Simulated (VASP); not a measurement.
**Mn2NiBr4: single point with LDA**

Crystal: Mn2NiBr4.

```
CELL_PARAMETERS angstrom
0.00000 5.73660 5.73660
5.73660 0.00000 5.73660
5.73660 5.73660 0.00000
ATOMIC_POSITIONS crystal
Br 0.38500 0.38500 0.38500
Br 0.40500 0.86500 0.86500
Br 0.38500 0.38500 0.84500
Br 0.86500 0.40500 0.86500
Br 0.84500 0.38500 0.38500
Br 0.86500 0.86500 0.86500
Br 0.38500 0.84500 0.38500
Br 0.86500 0.86500 0.40500
Ni 0.00000 0.00000 0.00000
Ni 0.25000 0.25000 0.25000
Mn 0.62500 0.62500 0.62500
Mn 0.12500 0.62500 0.62500
Mn 0.62500 0.62500 0.12500
Mn 0.62500 0.12500 0.62500
```

```
Program             : VASP 6.6.1
Task                : single point
Functional          : LDA
Potentials or basis : VASP PAW LDA potentials, release 64 (Br, Ni, Mn_pv)
Cutoff              : 520 eV
k mesh              : 5 × 5 × 5
Occupations         : fermi-dirac, width 0.1 eV
Spin                : no spin polarisation
```

```yaml
Pressure: -13.9 GPa
Largest_force: 0.430 eV/Å
Band_gap_on_the_k_mesh: zero (bands 64 and 65 overlap by 0.08 eV)
```

Forces in eV/Å, atoms in the order of the input:
```
Br   0.248  0.248  0.248
Br  -0.248  0.248  0.248
Br  -0.248 -0.248  0.248
Br   0.248 -0.248  0.248
Br   0.248 -0.248 -0.248
Br  -0.248 -0.248 -0.248
Br  -0.248  0.248 -0.248
Br   0.248  0.248 -0.248
Ni   0.000  0.000  0.000
Ni   0.000  0.000  0.000
Mn   0.000  0.000  0.000
Mn   0.000  0.000  0.000
Mn   0.000  0.000  0.000
Mn   0.000  0.000  0.000
```

Levels at points of the mesh, in eV from the Fermi level:
```csv
k point,band 63,band 64,band 65,band 66,band 67,band 68,band 69,band 70
"(0.00, 0.00, 0.00)",-0.10,-0.09,-0.09,-0.09,0.34,0.48,0.48,0.48
```

Wall time 4.6 min on 1 thread of Intel(R) Xeon(R) Platinum 8488C (Sapphire Rapids), on a shared host, peak memory 0.53 GiB.

Caveat: the cell stands under tension; the run has no spin polarisation; semilocal functionals often make such compounds metallic where correlation or magnetic order opens a gap, which also shifts bond lengths. Spin polarisation is off, so any magnetic state and its effect on volume and gap are missing.
